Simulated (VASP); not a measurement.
# BaSrInSbO6 (P1) in VASP: single point with PBE

Aim: the single point of BaSrInSbO6 with PBE.

All numbers are computed with VASP 6.6.1; they aren't measurements. Logs are shortened: lines on timing, memory, paths and dates and some standing lists are left out, and cuts for length are marked.

## 1. The cell of the first run

The typed cell holds 10 atoms: a = 5.878 Å, b = 5.878 Å, c = 5.878 Å, α = 60.00°, β = 60.00°, γ = 60.00°.

## 2. Single point, PBE (atoms displaced along a vibrational mode)

Contents of INCAR:

```
ALGO = Normal
EDIFF = 1E-6
ENCUT = 520
GGA = PE
ISIF = 2
ISMEAR = 0
LASPH = True
LCHARG = False
LREAL = False
LWAVE = False
NBANDS = 48
NELM = 60
PREC = Accurate
SIGMA = 0.05
```

Contents of KPOINTS:

```
k-points
0
Gamma
  6 6 6
```

Contents of POSCAR:

```
BaSrInSbO6
1.0
    0.0000000000      4.1564860908      4.1564860908
    4.1564860908      0.0000000000      4.1564860908
    4.1564860908      4.1564860908      0.0000000000
Ba Sr In Sb O
1 1 1 1 6
Direct
    0.2500000000      0.2500000000      0.2500000000
    0.7500000000      0.7500000000      0.7500000000
    0.0000000000      0.0000000000      0.0000000000
    0.5000000000      0.5000000000      0.5000000000
    0.7593509721      0.2777286941      0.2406490279
    0.2278851323      0.7298308045      0.7517914735
    0.7260510552      0.7555712228      0.2841106419
    0.2841106419      0.2342670801      0.7260510552
    0.2655708088      0.7370313897      0.2528069132
    0.7370313897      0.2655708088      0.7445908883
```

Potentials or basis: VASP PAW PBE potentials, release 64 (Ba_sv, Sr_sv, In_d, Sb, O).

Command:

```bash
cat potpaw_PBE.64/Ba_sv/POTCAR potpaw_PBE.64/Sr_sv/POTCAR potpaw_PBE.64/In_d/POTCAR potpaw_PBE.64/Sb/POTCAR potpaw_PBE.64/O/POTCAR > POTCAR
mpirun -np 1 vasp_std > vasp.out
```

OUTCAR:

```text
EDIFF = 1E-6
   ENCUT = 520
   GGA = PE
   ISIF = 2
   ISMEAR = 0
   LASPH = True
   LREAL = False
   NELM = 60
   PREC = Accurate

 ion  position               nearest neighbor table
   1  0.250  0.250  0.250-   5 2.83   7 2.86   8 2.86   6 2.88   9 2.92  10 2.92   9 2.96  10 2.96
                             6 3.01   7 3.03   8 3.03   5 3.05   3 3.60   3 3.60   3 3.60   4 3.60
   2  0.750  0.750  0.750-   6 2.76   7 2.79   8 2.79   5 2.83   9 2.90  10 2.90  10 2.98   9 2.98
                             5 3.05   8 3.09   7 3.09   6 3.12   4 3.60   4 3.60   3 3.60   4 3.60
   3  0.000  0.000  0.000-   9 2.16  10 2.16   5 2.16   7 2.16   8 2.16   6 2.16   2 3.60   2 3.60
                             1 3.60   2 3.60   2 3.60   1 3.60   1 3.60   1 3.60
   4  0.500  0.500  0.500-   9 2.00  10 2.00   5 2.01   7 2.01   8 2.01   6 2.01   1 3.60   1 3.60
                             1 3.60   2 3.60   1 3.60   2 3.60   2 3.60   2 3.60
   5  0.759  0.278  0.241-   4 2.01   3 2.16   1 2.83   2 2.83   2 3.05   1 3.05
   6  0.228  0.730  0.752-   4 2.01   3 2.16   2 2.76   1 2.88   1 3.01   2 3.12
   7  0.726  0.756  0.284-   4 2.01   3 2.16   2 2.79   1 2.86   1 3.03   2 3.09
   8  0.284  0.234  0.726-   4 2.01   3 2.16   2 2.79   1 2.86   1 3.03   2 3.09
   9  0.266  0.737  0.253-   4 2.00   3 2.16   2 2.90   1 2.92   1 2.96   2 2.98
  10  0.737  0.266  0.745-   4 2.00   3 2.16   2 2.90   1 2.92   1 2.96   2 2.98

  LATTYP: Found a face centered cubic cell.
 ALAT       =     8.3129721816

  Lattice vectors:

 A1 = (   0.0000000000,   4.1564860908,   4.1564860908)
 A2 = (   4.1564860908,   0.0000000000,   4.1564860908)
 A3 = (   4.1564860908,   4.1564860908,   0.0000000000)

Analysis of symmetry for initial positions (statically):
=====================================================================
 Subroutine PRICEL returns:
 Original cell was already a primitive cell.

 Routine SETGRP: Setting up the symmetry group for a
 face centered cubic supercell.

 Subroutine GETGRP returns: Found  1 space group operations
 (whereof  1 operations were pure point group operations)
 out of a pool of 48 trial point group operations.

The static configuration has the point symmetry C_1 .

Analysis of symmetry for dynamics (positions and initial velocities):
=====================================================================
 Subroutine PRICEL returns:
 Original cell was already a primitive cell.

 Routine SETGRP: Setting up the symmetry group for a
 face centered cubic supercell.

 Subroutine GETGRP returns: Found  1 space group operations
 (whereof  1 operations were pure point group operations)
 out of a pool of 48 trial point group operations.

The dynamic configuration has the point symmetry C_1 .

 Subroutine INISYM returns: Found  1 space group operations
 (whereof  1 operations are pure point group operations),
 and found     1 'primitive' translations

----------------------------------------------------------------------------------------

                                     Primitive cell

  volume of cell :     143.6180

  direct lattice vectors                    reciprocal lattice vectors
     0.000000000  4.156486091  4.156486091    -0.120293919  0.120293919  0.120293919
     4.156486091  0.000000000  4.156486091     0.120293919 -0.120293919  0.120293919
     4.156486091  4.156486091  0.000000000     0.120293919  0.120293919 -0.120293919

  length of vectors
     5.878159001  5.878159001  5.878159001     0.208355179  0.208355179  0.208355179

  position of ions in fractional coordinates (direct lattice)
     0.250000000  0.250000000  0.250000000
     0.750000000  0.750000000  0.750000000
     0.000000000  0.000000000  0.000000000
     0.500000000  0.500000000  0.500000000
     0.759350972  0.277728694  0.240649028
     0.227885132  0.729830804  0.751791473
     0.726051055  0.755571223  0.284110642
     0.284110642  0.234267080  0.726051055
     0.265570809  0.737031390  0.252806913
     0.737031390  0.265570809  0.744590888

  ion indices of the primitive-cell ions
   primitive index   ion index
                 1           1
                 2           2
                 3           3
                 4           4
                 5           5
                 6           6
                 7           7
                 8           8
                 9           9
                10          10

----------------------------------------------------------------------------------------

 KPOINTS: k-points

Automatic generation of k-mesh.
 Grid dimensions read from file:
 generate k-points for:    6    6    6

 Generating k-lattice:

  Cartesian coordinates                     Fractional coordinates (reciprocal lattice)
    -0.020048986  0.020048986  0.020048986     0.166666667  0.000000000  0.000000000
     0.020048986 -0.020048986  0.020048986     0.000000000  0.166666667  0.000000000
     0.020048986  0.020048986 -0.020048986     0.000000000  0.000000000  0.166666667

  Length of vectors
     0.034725863  0.034725863  0.034725863

  Shift w.r.t. Gamma in fractional coordinates (k-lattice)
     0.000000000  0.000000000  0.000000000

 Subroutine IBZKPT returns following result:
 ===========================================

 Found    112 irreducible k-points:

 Following reciprocal coordinates:
            Coordinates               Weight
  0.000000  0.000000  0.000000      1.000000
  0.166667  0.000000  0.000000      2.000000
  0.000000  0.166667  0.000000      2.000000
  0.000000  0.000000  0.166667      2.000000
  0.166667  0.166667  0.166667      2.000000
  0.333333  0.000000  0.000000      2.000000
[... 16 lines left out ...]
  0.166667 -0.166667 -0.166667      2.000000
  0.333333  0.333333  0.166667      2.000000
 [... further k-points ...]
   k-points           NKPTS =    112   k-points in BZ     NKDIM =    112   number of bands    NBANDS=     48
   number of dos      NEDOS =    301   number of ions     NIONS =     10
   total plane-waves  NPLWV = 110592
   dimension x,y,z NGX =    48 NGY =   48 NGZ =   48
   dimension x,y,z NGXF=    96 NGYF=   96 NGZF=   96
   ions per type =               1   1   1   1   6
   NGX,Y,Z   is equivalent  to a cutoff of  13.58, 13.58, 13.58 a.u.
   NGXF,Y,Z  is equivalent  to a cutoff of  27.15, 27.15, 27.15 a.u.
 SYSTEM =  unknown system
   PREC   = accura    normal or accurate (medium, high low for compatibility)
   ISTART =      0    job   : 0-new  1-cont  2-samecut
   ICHARG =      2    charge: 1-file 2-atom 10-const
   ISPIN  =      1    spin polarized calculation?
   LNONCOLLINEAR =      F non collinear calculations
   LSORBIT =      F    spin-orbit coupling
   LASPH  =      T    aspherical Exc in radial PAW
   ENCUT  =  520.0 eV  38.22 Ry    6.18 a.u.  10.93 10.93 10.93*2*pi/ulx,y,z
   NELM   =     60;   NELMIN=  2; NELMDL= -5     # of ELM steps
   EDIFF  = 0.1E-05   stopping-criterion for ELM
   LREAL  =      F    real-space projection
   EDIFFG = 0.1E-04   stopping-criterion for IOM
   NSW    =      0    number of steps for IOM
   IBRION =     -1    ionic relax: 0-MD 1-quasi-New 2-CG
   NFREE  =      0    steps in history (QN), initial steepest desc. (CG)
   ISIF   =      2    stress and relaxation
   ISYM   =      2    0-nonsym 1-usesym 2-fastsym
   POTIM  = 0.5000    time-step for ionic-motion
   TEBEG  =    0.0;   TEEND  =   0.0 temperature during run
   PSTRESS=    0.0 pullay stress
   NELECT =      74.0000    total number of electrons
   NUPDOWN=      -1.0000    fix difference up-down
   EMIN   =  10.00;   EMAX   =-10.00  energy-range for DOS
   EFERMI =   0.00;   METHOD = LEGACY
   ISMEAR =     0;   SIGMA  =   0.05  broadening in eV -4-tet -1-fermi 0-gaus
   EFERMI_NEDOS =   21; number of points for ismear=-14 and -15
   IALGO  =     38    algorithm
   IMIX   =      4    mixing-type and parameters
     AMIX     =   0.40;   BMIX     =  1.00
     AMIX_MAG =   1.60;   BMIX_MAG =  1.00
  volume/ion in A,a.u.               =      14.36        96.92
  Fermi-wavevector in a.u.,A,eV,Ry     =   1.312449  2.480169 23.436337  1.722522
  Thomas-Fermi vector in A             =   2.442840
   LORBIT       =      0    0 simple, 1 ext, 2 COOP (PROOUT), +10 PAW based schemes
   GGA     = PE    functional components
   LHFCALC =     F    Hartree Fock is set to
   AEXX    =    0.0000 exact exchange contribution
   IVDW    =     0    specifies the selected vdW correction
   LEPSILON=     F    determine dielectric tensor
   LRPA    =     F    only Hartree local field effects (RPA)
 non-spin polarized calculation
 Gauss-broadening in eV      SIGMA  =   0.05
  energy-cutoff  :      520.00
  volume of cell :      143.62
 maximum number of plane-waves:      3892
 NGX is ok and might be reduce to    48

 number of electron      73.9999993 magnetization

 Free energy of the ion-electron system (eV)
  ---------------------------------------------------
  ext. energy  EPLUGINS =         0.00000000
  ---------------------------------------------------
  free energy    TOTEN  =       -61.12148778 eV

  energy without entropy =      -61.12148778  energy(sigma->0) =      -61.12148778

 E-fermi :   4.2749     XC(G=0): -10.6790

 val. band max:        3.9608362405   @ k =   0.0000   0.0000   0.0000
 cond. band min:       4.8984161164   @ k =   0.0000   0.0000   0.0000
 fundamental gap:      0.9375798759
 Fermi energy:         4.2748990283

 k-point     1 :       0.0000    0.0000    0.0000
  band No.  band energies     occupation
      1     -29.2558      2.00000
      2     -20.9644      2.00000
      3     -14.0207      2.00000
      4     -12.6252      2.00000
      5     -12.6134      2.00000
      6     -12.6099      2.00000
[... 40 lines left out ...]
     47      11.1871      0.00000
     48      12.7912      0.00000

 k-point     2 :       0.1667    0.0000    0.0000
  band No.  band energies     occupation
      1     -29.2556      2.00000
      2     -20.9615      2.00000
      3     -14.0045      2.00000
      4     -12.7501      2.00000
      5     -12.6992      2.00000
      6     -12.6756      2.00000
[... 1114 lines left out ...]
 k-point    24 :       0.3333    0.3333    0.1667
  band No.  band energies     occupation
      1     -29.2553      2.00000
      2     -20.9555      2.00000
      3     -13.9905      2.00000
      4     -12.9304      2.00000
      5     -12.7632      2.00000
      6     -12.7216      2.00000
[... 40 lines left out ...]
     47      11.8900      0.00000
     48      12.0963      0.00000

 [... further k-points ...]
[... 5 lines left out ...]
  --------------------------------------------------------------------------------------
  -------------------------------------------------------------------------------------
  Total        0.1654910      0.8404211      0.2079111     -0.0026568      0.0521971     -0.0008200
  in kB        1.8461880      9.3755881      2.3194195     -0.0296386      0.5823011     -0.0091481
  external PRESSURE =       4.5137319 kB  Pullay stress =       0.0000000 kB

 VOLUME and BASIS-vectors are now :
 -----------------------------------------------------------------------------
  energy-cutoff  :      520.00
  volume of cell :      143.62
      direct lattice vectors                 reciprocal lattice vectors
     0.000000000  4.156486091  4.156486091    -0.120293919  0.120293919  0.120293919
     4.156486091  0.000000000  4.156486091     0.120293919 -0.120293919  0.120293919
     4.156486091  4.156486091  0.000000000     0.120293919  0.120293919 -0.120293919

 POSITION                                       TOTAL-FORCE (eV/Angst)
 -----------------------------------------------------------------------------------
      2.07824      2.07824      2.07824        -0.000422      0.001246      0.004636
      6.23473      6.23473      6.23473        -0.001651     -0.003972     -0.015066
      0.00000      0.00000      0.00000        -0.009925     -0.000589     -0.002401
      4.15649      4.15649      4.15649         0.014242     -0.000647     -0.002603
      2.15463      4.15649      4.31061         0.070587     -0.013635      0.131349
      6.15834      4.07201      3.98073        -0.085457     -0.075867     -0.141050
      4.32142      4.19872      6.15834         0.142522      0.041075     -0.076932
      3.99155      4.19872      2.15463        -0.136245      0.053080      0.074327
      4.11425      2.15463      4.16730        -0.040820      0.041758      0.019877
      4.19872      6.15834      4.16730         0.047169     -0.042449      0.007863
 -----------------------------------------------------------------------------------
    total drift:                                0.000115     -0.000058      0.000493

  FREE ENERGIE OF THE ION-ELECTRON SYSTEM (eV)
  ---------------------------------------------------
  free  energy   TOTEN  =       -61.1214877783 eV

  energy  without entropy=      -61.1214877783  energy(sigma->0) =      -61.12148778
```

It took 20 min on 1 thread of Intel Xeon 8481C, shared host; peak memory 0.88 GiB.

Results:

```yaml
Free_energy: -61.1215 eV
Pressure: 0.5 GPa
Largest_force: 0.182 eV/Å
Band_gap_on_the_k_mesh: 0.94 eV
```

Forces in eV/Å, atoms in the order of the input:
```
Ba   0.000  0.001  0.005
Sr  -0.002 -0.004 -0.015
In  -0.010 -0.001 -0.002
Sb   0.014 -0.001 -0.003
O    0.071 -0.014  0.131
O   -0.085 -0.076 -0.141
O    0.143  0.041 -0.077
O   -0.136  0.053  0.074
O   -0.041  0.042  0.020
O    0.047 -0.042  0.008
```

Caveat: the cell differs from its parent crystal (atoms displaced along a vibrational mode); spin-orbit coupling is left out, which moves the levels of the heavy elements.
